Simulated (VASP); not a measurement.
# MgS (F-43m) in VASP: notebook

MgS is run at these levels: PBE, PBEsol, r2SCAN; tasks: single point.

All numbers are computed with VASP 6.6.1; they aren't measurements. Logs are shortened: lines on timing, memory, paths and dates and some standing lists are left out, and cuts for length are marked.

## 1. The cell of the first run

It takes space group F-43m (No. 216, cubic). The conventional cell has a = 5.662 Å, b = 5.662 Å, c = 5.662 Å, α = 90.00°, β = 90.00°, γ = 90.00°. Within 3.2 Å of Mg (site symmetry -43m) lie 4 S at 2.45 Å. Within 3.2 Å of S (site symmetry -43m) lie 4 Mg at 2.45 Å.

## 2. Single point, PBE

Input file INCAR:

```
PREC = Accurate
ENCUT = 600
EDIFF = 1E-6
ISMEAR = 0
SIGMA = 0.01
LREAL = F
LASPH = T
NELM = 120
ALGO = Normal
ISIF = 2
LWAVE = F
LCHARG = T
GGA = PE
LELF = T
LVHAR = T
NBANDS = 11
GGA_COMPAT = F
```

Input file KPOINTS:

```
Automatic mesh
0
Gamma
  4 4 4
```

Input file POSCAR:

```
MgS
1.0
    0.0000000000      2.8308768389      2.8308768389
    2.8308768389      0.0000000000      2.8308768389
    2.8308768389      2.8308768389      0.0000000000
Mg S
1 1
Direct
    0.0000000000      0.0000000000      0.0000000000
    0.2500000000      0.2500000000      0.2500000000
```

Potentials or basis: VASP PAW PBE potentials, release 64 (Mg, S).

Launch:

```console
> cat potpaw_PBE.64/Mg/POTCAR potpaw_PBE.64/S/POTCAR > POTCAR
> mpirun -np 1 vasp_std > vasp.out
```

OUTCAR:

```text
PREC = Accurate
   ENCUT = 600
   EDIFF = 1E-6
   ISMEAR = 0
   LREAL = F
   LASPH = T
   NELM = 120
   ISIF = 2
   GGA = PE

 ion  position               nearest neighbor table
   1  0.000  0.000  0.000-   2 2.45   2 2.45   2 2.45   2 2.45
   2  0.250  0.250  0.250-   1 2.45   1 2.45   1 2.45   1 2.45

  LATTYP: Found a face centered cubic cell.
 ALAT       =     5.6617536778

  Lattice vectors:

 A1 = (   0.0000000000,   2.8308768389,   2.8308768389)
 A2 = (   2.8308768389,   0.0000000000,   2.8308768389)
 A3 = (   2.8308768389,   2.8308768389,   0.0000000000)

Analysis of symmetry for initial positions (statically):
=====================================================================
 Subroutine PRICEL returns:
 Original cell was already a primitive cell.

 Routine SETGRP: Setting up the symmetry group for a
 face centered cubic supercell.

 Subroutine GETGRP returns: Found 24 space group operations
 (whereof 24 operations were pure point group operations)
 out of a pool of 48 trial point group operations.

The static configuration has the point symmetry T_d .

Analysis of symmetry for dynamics (positions and initial velocities):
=====================================================================
 Subroutine PRICEL returns:
 Original cell was already a primitive cell.

 Routine SETGRP: Setting up the symmetry group for a
 face centered cubic supercell.

 Subroutine GETGRP returns: Found 24 space group operations
 (whereof 24 operations were pure point group operations)
 out of a pool of 48 trial point group operations.

The dynamic configuration has the point symmetry T_d .

 Subroutine INISYM returns: Found 24 space group operations
 (whereof 24 operations are pure point group operations),
 and found     1 'primitive' translations

----------------------------------------------------------------------------------------

                                     Primitive cell

  volume of cell :      45.3725

  direct lattice vectors                    reciprocal lattice vectors
     0.000000000  2.830876839  2.830876839    -0.176623721  0.176623721  0.176623721
     2.830876839  0.000000000  2.830876839     0.176623721 -0.176623721  0.176623721
     2.830876839  2.830876839  0.000000000     0.176623721  0.176623721 -0.176623721

  length of vectors
     4.003464419  4.003464419  4.003464419     0.305921258  0.305921258  0.305921258

  position of ions in fractional coordinates (direct lattice)
     0.000000000  0.000000000  0.000000000
     0.250000000  0.250000000  0.250000000

  ion indices of the primitive-cell ions
   primitive index   ion index
                 1           1
                 2           2

----------------------------------------------------------------------------------------

 KPOINTS: Automatic mesh

Automatic generation of k-mesh.
 Grid dimensions read from file:
 generate k-points for:    4    4    4

 Generating k-lattice:

  Cartesian coordinates                     Fractional coordinates (reciprocal lattice)
    -0.044155930  0.044155930  0.044155930     0.250000000  0.000000000  0.000000000
     0.044155930 -0.044155930  0.044155930     0.000000000  0.250000000  0.000000000
     0.044155930  0.044155930 -0.044155930     0.000000000  0.000000000  0.250000000

  Length of vectors
     0.076480314  0.076480314  0.076480314

  Shift w.r.t. Gamma in fractional coordinates (k-lattice)
     0.000000000  0.000000000  0.000000000

 Subroutine IBZKPT returns following result:
 ===========================================

 Found      8 irreducible k-points:

 Following reciprocal coordinates:
            Coordinates               Weight
  0.000000  0.000000  0.000000      1.000000
  0.250000  0.000000  0.000000      8.000000
  0.500000  0.000000  0.000000      4.000000
  0.250000  0.250000  0.000000      6.000000
  0.500000  0.250000  0.000000     24.000000
 -0.250000  0.250000  0.000000     12.000000
  0.500000  0.500000  0.000000      3.000000
 -0.250000  0.500000  0.250000      6.000000
   k-points           NKPTS =      8   k-points in BZ     NKDIM =      8   number of bands    NBANDS=     11
   number of dos      NEDOS =    301   number of ions     NIONS =      2
   total plane-waves  NPLWV =  32768
   dimension x,y,z NGX =    32 NGY =   32 NGZ =   32
   dimension x,y,z NGXF=    64 NGYF=   64 NGZF=   64
   ions per type =               1   1
   NGX,Y,Z   is equivalent  to a cutoff of  13.29, 13.29, 13.29 a.u.
   NGXF,Y,Z  is equivalent  to a cutoff of  26.58, 26.58, 26.58 a.u.
 SYSTEM =  unknown system
   PREC   = accura    normal or accurate (medium, high low for compatibility)
   ISTART =      0    job   : 0-new  1-cont  2-samecut
   ICHARG =      2    charge: 1-file 2-atom 10-const
   ISPIN  =      1    spin polarized calculation?
   LNONCOLLINEAR =      F non collinear calculations
   LSORBIT =      F    spin-orbit coupling
   LASPH  =      T    aspherical Exc in radial PAW
   ENCUT  =  600.0 eV  44.10 Ry    6.64 a.u.   8.00  8.00  8.00*2*pi/ulx,y,z
   NELM   =    120;   NELMIN=  2; NELMDL= -5     # of ELM steps
   EDIFF  = 0.1E-05   stopping-criterion for ELM
   LREAL  =      F    real-space projection
   EDIFFG = 0.1E-04   stopping-criterion for IOM
   NSW    =      0    number of steps for IOM
   IBRION =     -1    ionic relax: 0-MD 1-quasi-New 2-CG
   NFREE  =      0    steps in history (QN), initial steepest desc. (CG)
   ISIF   =      2    stress and relaxation
   ISYM   =      2    0-nonsym 1-usesym 2-fastsym
   POTIM  = 0.5000    time-step for ionic-motion
   TEBEG  =    0.0;   TEEND  =   0.0 temperature during run
   PSTRESS=    0.0 pullay stress
   NELECT =       8.0000    total number of electrons
   NUPDOWN=      -1.0000    fix difference up-down
   EMIN   =  10.00;   EMAX   =-10.00  energy-range for DOS
   EFERMI =   0.00;   METHOD = LEGACY
   ISMEAR =     0;   SIGMA  =   0.01  broadening in eV -4-tet -1-fermi 0-gaus
   EFERMI_NEDOS =   21; number of points for ismear=-14 and -15
   IALGO  =     38    algorithm
   IMIX   =      4    mixing-type and parameters
     AMIX     =   0.40;   BMIX     =  1.00
     AMIX_MAG =   1.60;   BMIX_MAG =  1.00
  volume/ion in A,a.u.               =      22.69       153.09
  Fermi-wavevector in a.u.,A,eV,Ry     =   0.917995  1.734760 11.465842  0.842716
  Thomas-Fermi vector in A             =   2.043027
   LORBIT       =      0    0 simple, 1 ext, 2 COOP (PROOUT), +10 PAW based schemes
   GGA     = PE    functional components
   LHFCALC =     F    Hartree Fock is set to
   AEXX    =    0.0000 exact exchange contribution
   IVDW    =     0    specifies the selected vdW correction
   LEPSILON=     F    determine dielectric tensor
   LRPA    =     F    only Hartree local field effects (RPA)
 non-spin polarized calculation
 Gauss-broadening in eV      SIGMA  =   0.01
  energy-cutoff  :      600.00
  volume of cell :       45.37
 maximum number of plane-waves:      1540
   NGX = 15   NGY = 15   NGZ = 15

 number of electron       8.0000000 magnetization

 Free energy of the ion-electron system (eV)
  ---------------------------------------------------
  ext. energy  EPLUGINS =         0.00000000
  ---------------------------------------------------
  free energy    TOTEN  =        -8.45660818 eV

  energy without entropy =       -8.45660818  energy(sigma->0) =       -8.45660818

 E-fermi :   1.1503     XC(G=0):  -8.3851

 val. band max:        1.0750406175   @ k =   0.0000   0.0000   0.0000
 cond. band min:       4.5291028756   @ k =   0.0000   0.0000   0.0000
 fundamental gap:      3.4540622581
 Fermi energy:         1.1503289722

 k-point     1 :       0.0000    0.0000    0.0000
  band No.  band energies     occupation
      1     -10.1912      2.00000
      2       1.0750      2.00000
      3       1.0750      2.00000
      4       1.0750      2.00000
      5       4.5291      0.00000
      6       9.0177      0.00000
      7       9.0177      0.00000
      8       9.0177      0.00000
      9      11.8995      0.00000
     10      11.8995      0.00000
     11      14.7916      0.00000

 k-point     2 :       0.2500    0.0000    0.0000
  band No.  band energies     occupation
      1      -9.8774      2.00000
      2      -0.7770      2.00000
      3       0.9016      2.00000
      4       0.9016      2.00000
      5       6.0423      0.00000
      6       8.8630      0.00000
      7       9.2317      0.00000
      8       9.2317      0.00000
      9      11.4954      0.00000
     10      11.4954      0.00000
     11      13.3253      0.00000

 k-point     3 :       0.5000    0.0000    0.0000
  band No.  band energies     occupation
      1      -9.5095      2.00000
      2      -2.0546      2.00000
      3       0.7483      2.00000
      4       0.7483      2.00000
      5       6.1841      0.00000
      6       8.7060      0.00000
      7       8.7060      0.00000
      8       9.6792      0.00000
      9      13.9566      0.00000
     10      14.2429      0.00000
     11      14.2429      0.00000

 k-point     4 :       0.2500    0.2500    0.0000
  band No.  band energies     occupation
      1      -9.7742      2.00000
      2      -0.6691      2.00000
      3       0.5073      2.00000
      4       0.5073      2.00000
      5       6.2355      0.00000
      6       7.5834      0.00000
      7       9.4879      0.00000
      8      10.5521      0.00000
      9      10.5521      0.00000
     10      12.9377      0.00000
     11      16.5629      0.00000

 k-point     5 :       0.5000    0.2500    0.0000
  band No.  band energies     occupation
      1      -9.4057      2.00000
      2      -1.5714      2.00000
      3      -0.2410      2.00000
      4       0.3647      2.00000
      5       6.2828      0.00000
      6       8.0563      0.00000
      7       9.5864      0.00000
      8      10.3764      0.00000
      9      12.7104      0.00000
     10      14.4220      0.00000
     11      15.6209      0.00000

 k-point     6 :      -0.2500    0.2500    0.0000
  band No.  band energies     occupation
      1      -9.5275      2.00000
      2      -1.3476      2.00000
      3      -0.3194      2.00000
      4       0.7284      2.00000
      5       7.4488      0.00000
      6       7.9028      0.00000
      7       9.0419      0.00000
      8       9.7900      0.00000
      9      11.0849      0.00000
     10      14.3284      0.00000
     11      15.3423      0.00000

 k-point     7 :       0.5000    0.5000    0.0000
  band No.  band energies     occupation
      1      -9.2893      2.00000
      2      -1.7380      2.00000
      3       0.0431      2.00000
      4       0.0431      2.00000
      5       4.9533      0.00000
      6       6.7168      0.00000
      7      12.2332      0.00000
      8      13.3663      0.00000
      9      13.3663      0.00000
     10      14.9511      0.00000
     11      14.9523      0.00000

 k-point     8 :      -0.2500    0.5000    0.2500
  band No.  band energies     occupation
      1      -9.2806      2.00000
      2      -1.2223      2.00000
      3      -0.7558      2.00000
      4      -0.2496      2.00000
      5       6.6051      0.00000
      6       8.9865      0.00000
      7       9.2758      0.00000
      8       9.6094      0.00000
      9      13.6977      0.00000
     10      14.8556      0.00000
     11      14.9194      0.00000

------------------------ aborting loop because EDIFF is reached ----------------------------------------

  FORCE on cell =-STRESS in cart. coord.  units (eV):
  Direction    XX          YY          ZZ          XY          YZ          ZX
  --------------------------------------------------------------------------------------
  -------------------------------------------------------------------------------------
  Total        0.2951142      0.2951142      0.2951142      0.0000000      0.0000000      0.0000000
  in kB       10.4209611     10.4209611     10.4209611      0.0000000      0.0000000      0.0000000
  external PRESSURE =      10.4209611 kB  Pullay stress =       0.0000000 kB

 VOLUME and BASIS-vectors are now :
 -----------------------------------------------------------------------------
  energy-cutoff  :      600.00
  volume of cell :       45.37
      direct lattice vectors                 reciprocal lattice vectors
     0.000000000  2.830876839  2.830876839    -0.176623721  0.176623721  0.176623721
     2.830876839  0.000000000  2.830876839     0.176623721 -0.176623721  0.176623721
     2.830876839  2.830876839  0.000000000     0.176623721  0.176623721 -0.176623721

 POSITION                                       TOTAL-FORCE (eV/Angst)
 -----------------------------------------------------------------------------------
      0.00000      0.00000      0.00000        -0.000000      0.000000      0.000000
      1.41544      1.41544      1.41544         0.000000     -0.000000     -0.000000
 -----------------------------------------------------------------------------------
    total drift:                                0.000000      0.000000      0.000000

  FREE ENERGIE OF THE ION-ELECTRON SYSTEM (eV)
  ---------------------------------------------------
  free  energy   TOTEN  =        -8.4566081786 eV

  energy  without entropy=       -8.4566081786  energy(sigma->0) =       -8.45660818
```

It took 16 s on 1 thread of Intel Xeon 8259CL, shared host; peak memory 0.17 GiB.

What came out:

```yaml
Free_energy: -8.4566 eV
Pressure: 1.0 GPa
Band_gap_on_the_k_mesh: 3.45 eV, direct
```

Caveat: the k points lie up to 0.48 Å⁻¹ apart. A k mesh can miss the band edges.

## 3. Single point, PBEsol

Input file INCAR:

```
ALGO = Normal ; EDIFF = 1E-6
ENCUT = 600 ; GGA = PS
GGA_COMPAT = F ; ISIF = 2
ISMEAR = 0 ; LASPH = T
LCHARG = F ; LREAL = F
LWAVE = F ; NBANDS = 11
NELM = 120 ; PREC = Accurate
SIGMA = 0.01
```

Input file KPOINTS:

```
k-points
0
Gamma
  4 4 4
```

POSCAR is that of step 2.

Potentials or basis: VASP PAW PBE potentials, release 64 (Mg, S).

Launch:

```console
> cat potpaw_PBE.64/Mg/POTCAR potpaw_PBE.64/S/POTCAR > POTCAR
> mpirun -np 1 vasp_std > vasp.out
```

Run time: 12 s. Hardware: 1 thread of Intel Xeon 8259CL, shared host; peak memory 0.17 GiB.

The run converged. Its results:

| Item | Value |
| --- | --- |
| Free energy | -8.9019 eV |
| Pressure | -0.3 GPa |
| Band gap on the k mesh | 3.29 eV, direct |

Levels at points of the mesh, in eV from the valence-band top:
```csv
k point,band 1,band 2,band 3,band 4,band 5,band 6,band 7,band 8,band 9
"(0.00, 0.00, 0.00)",-11.27,0.00,0.00,0.00,3.29,7.86,7.86,7.86,10.78
"(0.50, 0.00, 0.00)",-10.57,-3.19,-0.33,-0.33,4.99,7.53,7.53,8.42,12.70
"(0.50, 0.50, 0.00)",-10.35,-2.86,-1.05,-1.05,3.70,5.54,11.03,12.15,12.15
```

Caveat: the k points lie up to 0.48 Å⁻¹ apart; the PAW data sets were made with another functional, which shifts forces and pressure a little. As with any semilocal functional, this PBEsol gap is likely too small.

## 4. Single point, r2SCAN

POSCAR is that of step 3.

Input file INCAR.step1:

```
ALGO = Normal ; EDIFF = 1E-5
ENCUT = 660 ; GGA = PE
GGA_COMPAT = F ; ISMEAR = 0
LASPH = T ; LCHARG = F
LREAL = F ; LWAVE = T
NBANDS = 11 ; NELM = 120
PREC = Accurate ; SIGMA = 0.01
```

Input file INCAR.step2:

```
ALGO = Normal ; EDIFF = 1E-6
ENCUT = 660 ; GGA_COMPAT = F
ISIF = 2 ; ISMEAR = 0
ISTART = 1 ; LASPH = T
LCHARG = F ; LMIXTAU = T
LREAL = F ; LWAVE = F
METAGGA = R2SCAN ; NBANDS = 11
NELM = 120 ; PREC = Accurate
SIGMA = 0.01
```

KPOINTS is that of step 3.

Launch:

```console
> cat potpaw_PBE.64/Mg/POTCAR potpaw_PBE.64/S/POTCAR > POTCAR
> cp INCAR.step1 INCAR
> mpirun -np 1 vasp_std > vasp.out
> cp INCAR.step2 INCAR
> mpirun -np 1 vasp_std > vasp.out
```

It took 80 s on 1 thread of Intel Xeon 8259CL, shared host; peak memory 0.21 GiB.

Results (log left out):

* Free energy: -15.4394 eV
* Pressure: -0.2 GPa
* Band gap on the k mesh: 4.12 eV, direct

Levels at points of the mesh, in eV from the valence-band top:
```csv
k point,band 2,band 3,band 4,band 5,band 6,band 7
"(0.00, 0.00, 0.00)",0.00,0.00,0.00,4.12,8.59,8.59
"(0.50, 0.00, 0.00)",-3.15,-0.33,-0.33,5.79,8.21,8.21
"(0.50, 0.50, 0.00)",-2.82,-1.05,-1.05,4.31,6.25,12.13
```

Caveat: the k points lie up to 0.48 Å⁻¹ apart; the PAW data sets were made with another functional, which shifts forces and pressure a little.

## 5. Single point, PBE

Input file INCAR:

```
ALGO = Normal
EDIFF = 1E-6
ENCUT = 600
GGA = PE
GGA_COMPAT = False
ISIF = 2
ISMEAR = 0
LASPH = True
LCHARG = False
LREAL = False
LWAVE = False
NBANDS = 11
NELM = 120
PREC = Accurate
SIGMA = 0.01
```

Input file KPOINTS:

```
k-points
0
Gamma
  8 8 8
```

POSCAR is that of step 4.

Launch:

```console
> cat potpaw_PBE.64/Mg/POTCAR potpaw_PBE.64/S/POTCAR > POTCAR
> mpirun -np 1 vasp_std > vasp.out
```

It took 25 s on 1 thread of Intel Xeon 8259CL, shared host; peak memory 0.18 GiB.

Results (log left out):

| Quantity | Value |
| --- | --- |
| Free energy | -8.4710 eV |
| Pressure | 1.0 GPa |
| Band gap on the k mesh | 3.46 eV, direct |

Levels at points of the mesh, in eV from the valence-band top:
```tsv
k point	band 1	band 2	band 3	band 4	band 5	band 6	band 7	band 8
(0.00, 0.00, 0.00)	-11.27	0.00	0.00	0.00	3.46	7.95	7.95	7.95
(0.50, 0.00, 0.00)	-10.59	-3.13	-0.33	-0.33	5.12	7.64	7.64	8.61
(0.50, 0.50, 0.00)	-10.37	-2.81	-1.03	-1.03	3.89	5.65	11.16	12.30
```

A k mesh can miss the band edges. As with any semilocal functional, this PBE gap is likely too small.

## 6. The runs side by side

```csv
level,k mesh,cutoff (eV),gap on the mesh (eV),pressure (GPa)
PBE,4 × 4 × 4,600,3.45,1.0
PBEsol,4 × 4 × 4,600,3.29,-0.3
r2SCAN,4 × 4 × 4,660,4.12,-0.2
PBE,8 × 8 × 8,600,3.46,1.0
```

Alike in all rows: task single point; potentials or basis VASP PAW PBE potentials, release 64 (Mg, S); no spin polarisation; cell as given; smearing gaussian 0.01 eV.

Caveats: some runs use coarse meshes; the PAW data sets were made with another functional, which shifts forces and pressure a little (some runs).

Total energies depend on the potentials used, so only differences within one code and one set of settings carry meaning.
